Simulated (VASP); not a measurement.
# ScRu3 (Pm-3m) in VASP: a series of runs

Aim: see how the results for ScRu3 move with the level of theory and the settings. Levels: PBE+D3(BJ), revPBE+D3(BJ). Tasks: relaxation of cell and atoms.

Everything below comes from runs of VASP 6.6.1. Logs are shortened: lines on timing, memory, paths and dates and some standing lists are left out, and cuts for length are marked.

### 1 The cell of the first run

Symmetry: Pm-3m, No. 221, cubic system. Conventional cell: a = 3.938 Å, b = 3.938 Å, c = 3.938 Å, α = 90.00°, β = 90.00°, γ = 90.00°. Sc (site symmetry m-3m) has 12 Ru at 2.78 Å within 3.7 Å. Ru (site symmetry 4/mmm) has 4 Sc at 2.78 Å and 8 Ru at 2.78 Å within 3.7 Å.

### 2 Relaxation of cell and atoms, PBE+D3(BJ)

Input file INCAR:

```
ALGO = Normal ; EDIFF = 1E-6
EDIFFG = -0.03 ; ENCUT = 600
GGA = PE ; IBRION = 2
ISIF = 3 ; ISMEAR = -1
IVDW = 12 ; LASPH = True
LCHARG = False ; LREAL = False
LWAVE = False ; NELM = 100
NSW = 80 ; PREC = Accurate
SIGMA = 0.1
```

Input file KPOINTS:

```
k-points
0
Gamma
  6 6 6
```

Input file POSCAR:

```
ScRu3
1.0
    3.9384400000      0.0000000000      0.0000000000
    0.0000000000      3.9384400000      0.0000000000
    0.0000000000      0.0000000000      3.9384400000
Sc Ru
1 3
Direct
    0.0000000000      0.0000000000      0.0000000000
    0.0000000000      0.5000000000      0.5000000000
    0.5000000000      0.0000000000      0.5000000000
    0.5000000000      0.5000000000      0.0000000000
```

Potentials or basis: VASP PAW PBE potentials, release 64 (Sc_sv, Ru_pv).

The run is started by

```console
cat potpaw_PBE.64/Sc_sv/POTCAR potpaw_PBE.64/Ru_pv/POTCAR > POTCAR
mpirun -np 1 vasp_std > vasp.out
```

OUTCAR:

```text
EDIFF = 1E-6
   EDIFFG = -0.03
   ENCUT = 600
   GGA = PE
   IBRION = 2
   ISIF = 3
   ISMEAR = -1
   IVDW = 12
   LASPH = True
   LREAL = False
   NELM = 100
   NSW = 80
   PREC = Accurate
 IVDW          = 12

 ion  position               nearest neighbor table
   1  0.000  0.000  0.000-   2 2.78   3 2.78   4 2.78   2 2.78   3 2.78   2 2.78   4 2.78   2 2.78
                             3 2.78   4 2.78   3 2.78   4 2.78
   2  0.000  0.500  0.500-   1 2.78   3 2.78   4 2.78   1 2.78   4 2.78   1 2.78   3 2.78   1 2.78
                             3 2.78   4 2.78   4 2.78   3 2.78
   3  0.500  0.000  0.500-   1 2.78   2 2.78   4 2.78   1 2.78   4 2.78   2 2.78   4 2.78   4 2.78
                             1 2.78   2 2.78   1 2.78   2 2.78
   4  0.500  0.500  0.000-   1 2.78   2 2.78   3 2.78   2 2.78   3 2.78   1 2.78   3 2.78   3 2.78
                             1 2.78   2 2.78   2 2.78   1 2.78

  LATTYP: Found a simple cubic cell.
 ALAT       =     3.9384400000

  Lattice vectors:

 A1 = (   3.9384400000,   0.0000000000,   0.0000000000)
 A2 = (   0.0000000000,   3.9384400000,   0.0000000000)
 A3 = (   0.0000000000,   0.0000000000,   3.9384400000)

Analysis of symmetry for initial positions (statically):
=====================================================================
 Subroutine PRICEL returns:
 Original cell was already a primitive cell.

 Routine SETGRP: Setting up the symmetry group for a
 simple cubic supercell.

 Subroutine GETGRP returns: Found 48 space group operations
 (whereof 48 operations were pure point group operations)
 out of a pool of 48 trial point group operations.

The static configuration has the point symmetry O_h .

Analysis of symmetry for dynamics (positions and initial velocities):
=====================================================================
 Subroutine PRICEL returns:
 Original cell was already a primitive cell.

 Routine SETGRP: Setting up the symmetry group for a
 simple cubic supercell.

 Subroutine GETGRP returns: Found 48 space group operations
 (whereof 48 operations were pure point group operations)
 out of a pool of 48 trial point group operations.

The dynamic configuration has the point symmetry O_h .

 Subroutine INISYM returns: Found 48 space group operations
 (whereof 48 operations are pure point group operations),
 and found     1 'primitive' translations

----------------------------------------------------------------------------------------

                                     Primitive cell

  volume of cell :      61.0904

  direct lattice vectors                    reciprocal lattice vectors
     3.938440000  0.000000000  0.000000000     0.253907639  0.000000000  0.000000000
     0.000000000  3.938440000  0.000000000     0.000000000  0.253907639  0.000000000
[... 71 lines left out ...]
   ions per type =               1   3
   NGX,Y,Z   is equivalent  to a cutoff of  13.51, 13.51, 13.51 a.u.
   NGXF,Y,Z  is equivalent  to a cutoff of  27.02, 27.02, 27.02 a.u.
 SYSTEM =  unknown system
   PREC   = accura    normal or accurate (medium, high low for compatibility)
   ISTART =      0    job   : 0-new  1-cont  2-samecut
   ICHARG =      2    charge: 1-file 2-atom 10-const
   ISPIN  =      1    spin polarized calculation?
   LNONCOLLINEAR =      F non collinear calculations
   LSORBIT =      F    spin-orbit coupling
   LASPH  =      T    aspherical Exc in radial PAW
   ENCUT  =  600.0 eV  44.10 Ry    6.64 a.u.   7.87  7.87  7.87*2*pi/ulx,y,z
   NELM   =    100;   NELMIN=  2; NELMDL= -5     # of ELM steps
   EDIFF  = 0.1E-05   stopping-criterion for ELM
   LREAL  =      F    real-space projection
   EDIFFG = -.3E-01   stopping-criterion for IOM
   NSW    =     80    number of steps for IOM
   IBRION =      2    ionic relax: 0-MD 1-quasi-New 2-CG
   NFREE  =      1    steps in history (QN), initial steepest desc. (CG)
   ISIF   =      3    stress and relaxation
   ISYM   =      2    0-nonsym 1-usesym 2-fastsym
   POTIM  = 0.5000    time-step for ionic-motion
   TEBEG  =    0.0;   TEEND  =   0.0 temperature during run
   PSTRESS=    0.0 pullay stress
   NELECT =      53.0000    total number of electrons
   NUPDOWN=      -1.0000    fix difference up-down
   EMIN   =  10.00;   EMAX   =-10.00  energy-range for DOS
   EFERMI =   0.00;   METHOD = LEGACY
   ISMEAR =    -1;   SIGMA  =   0.10  broadening in eV -4-tet -1-fermi 0-gaus
   EFERMI_NEDOS =   21; number of points for ismear=-14 and -15
   IALGO  =     38    algorithm
   IMIX   =      4    mixing-type and parameters
     AMIX     =   0.40;   BMIX     =  1.00
     AMIX_MAG =   1.60;   BMIX_MAG =  1.00
  volume/ion in A,a.u.               =      15.27       103.06
  Fermi-wavevector in a.u.,A,eV,Ry     =   1.561382  2.950584 33.169838  2.437914
  Thomas-Fermi vector in A             =   2.664456
   LORBIT       =      0    0 simple, 1 ext, 2 COOP (PROOUT), +10 PAW based schemes
   GGA     = PE    functional components
   LHFCALC =     F    Hartree Fock is set to
   AEXX    =    0.0000 exact exchange contribution
   IVDW    =    12    specifies the selected vdW correction
   LEPSILON=     F    determine dielectric tensor
   LRPA    =     F    only Hartree local field effects (RPA)
 conjugate gradient relaxation of ions
 non-spin polarized calculation
  energy-cutoff  :      600.00
  volume of cell :       61.09
 maximum number of plane-waves:      2054
 NGX is ok and might be reduce to    32

--------------------------------------- Ionic step        1  -------------------------------------------

 number of electron      52.9999990 magnetization

 Free energy of the ion-electron system (eV)
  ---------------------------------------------------
  ext. energy  EPLUGINS =         0.00000000
  ---------------------------------------------------
  free energy    TOTEN  =       -34.12565318 eV

  energy without entropy =      -33.94445618  energy(sigma->0) =      -34.03505468

 E-fermi :   9.5703     XC(G=0): -13.0140

 val. band max:        9.5442583305   @ k =   0.5000   0.5000   0.1667
 cond. band min:       9.6084502963   @ k =   0.5000   0.3333   0.0000
 fundamental gap:      0.0641919658
 Fermi energy:         9.5702669870

 k-point     1 :       0.0000    0.0000    0.0000
  band No.  band energies     occupation
      1     -38.6184      2.00000
      2     -32.9290      2.00000
      3     -32.9290      2.00000
      4     -32.9290      2.00000
      5     -32.5638      2.00000
      6     -32.5638      2.00000
[... 752 lines left out ...]
--------------------------------------- Ionic step        3  -------------------------------------------

 number of electron      53.0000009 magnetization

 Free energy of the ion-electron system (eV)
  ---------------------------------------------------
  ext. energy  EPLUGINS =         0.00000000
  ---------------------------------------------------
  free energy    TOTEN  =       -34.09254566 eV

  energy without entropy =      -33.92246982  energy(sigma->0) =      -34.00750774

 E-fermi :  10.0972     XC(G=0): -13.2338

 val. band max:       10.0691674845   @ k =   0.5000   0.5000   0.1667
 cond. band min:      10.1401746674   @ k =   0.5000   0.3333   0.0000
 fundamental gap:      0.0710071829
 Fermi energy:        10.0971516187

 k-point     1 :       0.0000    0.0000    0.0000
  band No.  band energies     occupation
      1     -37.9552      2.00000
      2     -32.4712      2.00000
      3     -32.4712      2.00000
      4     -32.4712      2.00000
      5     -32.0638      2.00000
      6     -32.0638      2.00000
[... 704 lines left out ...]
  FREE ENERGIE OF THE ION-ELECTRON SYSTEM (eV)
  ---------------------------------------------------
  free  energy   TOTEN  =       -36.4577498505 eV

  energy  without entropy=      -36.2876740149  energy(sigma->0) =      -36.37271193

 reached required accuracy - stopping structural energy minimisation
```

OSZICAR:

```text
N       E                     dE             d eps       ncg     rms          rms(c)
DAV:   1     0.775856340720E+03    0.77586E+03   -0.31419E+04  1240   0.212E+03
DAV:   2     0.168424671069E+02   -0.75901E+03   -0.75210E+03  1240   0.666E+02
DAV:   3    -0.339126362732E+02   -0.50755E+02   -0.48719E+02  1857   0.160E+02
[... 30 lines left out ...]
DAV:   5    -0.340893164470E+02   -0.18770E-01   -0.62938E-02  1918   0.175E+00    0.655E-01
DAV:   6    -0.340926401014E+02   -0.33237E-02   -0.13408E-02  1789   0.867E-01    0.134E-01
DAV:   7    -0.340925478113E+02    0.92290E-04   -0.14435E-03  2040   0.343E-01    0.644E-02
DAV:   8    -0.340925749337E+02   -0.27122E-04   -0.11499E-04  1970   0.655E-02    0.320E-02
DAV:   9    -0.340925457591E+02    0.29175E-04   -0.12169E-04  1793   0.881E-02    0.706E-03
DAV:  10    -0.340925456551E+02    0.10401E-06   -0.13776E-06   987   0.952E-03
   3 F= -.36457750E+02 E0= -.36372712E+02  d E =-.587993E-01
```

Run time: 65 s. Hardware: 1 thread of AMD EPYC 9R45 (Zen 5), shared host; peak memory 0.17 GiB.

What came out:

* Free energy: -36.4577 eV
* Relaxed volume: 14.70 Å³/atom
* Relaxed cell: a = 3.889 Å, b = 3.889 Å, c = 3.889 Å, α = 90.00°, β = 90.00°, γ = 90.00°
* Space group after relaxing (to 0.1 Å): Pm-3m (No. 221)
* Energy gained by relaxing: 14.7 meV/atom
* Ionic steps: 3
* Pressure after relaxing: -0.2 GPa
* Band gap on the k mesh: zero (an odd number of electrons rules out a gap without spin polarisation)
* Dispersion energy per atom: -0.591 eV

Step by step:
| step | energy change (eV) | largest force (eV/Å) | pressure (GPa) | volume (Å³) |
| --- | --- | --- | --- | --- |
| 1 | 0.0000 | 0.0000 | -7.82 | 61.09 |
| 2 | 0.1562 | 0.0000 | 18.30 | 54.74 |
| 3 | -0.0588 | 0.0000 | -0.19 | 58.81 |

Final structure:
```
Sc Ru
1.0
     3.88883    0.00000    0.00000
     0.00000    3.88883    0.00000
     0.00000    0.00000    3.88883
Sc Ru
1 3
Direct
  0.00000 0.00000 0.00000
  0.00000 0.50000 0.50000
  0.50000 0.00000 0.50000
  0.50000 0.50000 0.00000
```

Levels at points of the mesh, in eV from the Fermi level:
| k point | band 23 | band 24 | band 25 | band 26 | band 27 | band 28 | band 29 | band 30 | band 31 |
| --- | --- | --- | --- | --- | --- | --- | --- | --- | --- |
| (0.00, 0.00, 0.00) | -1.16 | 0.71 | 0.71 | 1.90 | 2.38 | 2.38 | 2.38 | 4.08 | 4.63 |
| (0.50, 0.00, 0.00) | -2.05 | -0.86 | -0.61 | -0.21 | -0.21 | -0.09 | 0.99 | 2.38 | 2.74 |
| (0.50, 0.50, 0.00) | -2.04 | -1.56 | -0.79 | -0.77 | -0.77 | -0.15 | 0.12 | 0.20 | 3.28 |
| (0.50, 0.50, 0.50) | -1.28 | -0.54 | -0.54 | 1.10 | 1.72 | 1.72 | 1.72 | 1.93 | 1.93 |

### 3 Relaxation of cell and atoms, revPBE+D3(BJ)

Input file INCAR:

```
PREC = Accurate ; ENCUT = 600
EDIFF = 1E-6 ; ISMEAR = -1
SIGMA = 0.1 ; LREAL = False
LASPH = True ; NELM = 60
ALGO = Normal ; ISIF = 3
LWAVE = False ; LCHARG = False
GGA = RE ; IVDW = 12
IBRION = 2 ; NSW = 80
EDIFFG = -0.03
```

Input file KPOINTS:

```
regular mesh
0
Gamma
  6 6 6
```

POSCAR is that of step 2.

Potentials or basis: VASP PAW PBE potentials, release 64 (Sc_sv, Ru_pv).

The run is started by

```console
cat potpaw_PBE.64/Sc_sv/POTCAR potpaw_PBE.64/Ru_pv/POTCAR > POTCAR
mpirun -np 1 vasp_std > vasp.out
```

It took 77 s on 1 thread of AMD EPYC 9R45 (Zen 5), shared host; peak memory 0.18 GiB.

Results (log left out):

```
Free energy                           : -36.7030 eV
Relaxed volume                        : 14.49 Å³/atom
Relaxed cell                          : a = 3.870 Å, b = 3.870 Å, c = 3.870 Å, α = 90.00°, β = 90.00°, γ = 90.00°
Space group after relaxing (to 0.1 Å) : Pm-3m (No. 221)
Energy gained by relaxing             : 27.0 meV/atom
Ionic steps                           : 4
Pressure after relaxing               : 0.0 GPa
Band gap on the k mesh                : zero (an odd number of electrons rules out a gap without spin polarisation)
Dispersion energy per atom            : -1.128 eV
```

Step by step:
| step | energy change (eV) | largest force (eV/Å) | pressure (GPa) | volume (Å³) |
| --- | --- | --- | --- | --- |
| 1 | 0.0000 | 0.0000 | -10.50 | 61.09 |
| 2 | 0.2964 | 0.0000 | 26.77 | 52.66 |
| 3 | -0.1079 | 0.0000 | -0.34 | 58.04 |
| 4 | -0.1080 | 0.0000 | -0.05 | 57.97 |

Final structure:
```
Sc Ru
1.0
     3.87012    0.00000    0.00000
     0.00000    3.87012    0.00000
     0.00000    0.00000    3.87012
Sc Ru
1 3
Direct
  0.00000 0.00000 0.00000
  0.00000 0.50000 0.50000
  0.50000 0.00000 0.50000
  0.50000 0.50000 0.00000
```

Levels at points of the mesh, in eV from the Fermi level:
| k point | band 23 | band 24 | band 25 | band 26 | band 27 | band 28 | band 29 | band 30 | band 31 |
| --- | --- | --- | --- | --- | --- | --- | --- | --- | --- |
| (0.00, 0.00, 0.00) | -1.18 | 0.73 | 0.73 | 1.95 | 2.43 | 2.43 | 2.43 | 4.16 | 4.71 |
| (0.50, 0.00, 0.00) | -2.09 | -0.86 | -0.61 | -0.21 | -0.21 | -0.09 | 1.02 | 2.44 | 2.78 |
| (0.50, 0.50, 0.00) | -2.08 | -1.58 | -0.80 | -0.79 | -0.79 | -0.16 | 0.12 | 0.20 | 3.33 |
| (0.50, 0.50, 0.50) | -1.31 | -0.56 | -0.56 | 1.12 | 1.76 | 1.76 | 1.76 | 1.97 | 1.97 |

Caveat: the dispersion term is far too large for a dense solid, which distorts pressure and volume; the PAW data sets were made with another functional, which shifts forces and pressure a little.

The gap in the log of VASP goes by the Fermi energy; the results here count the filled bands.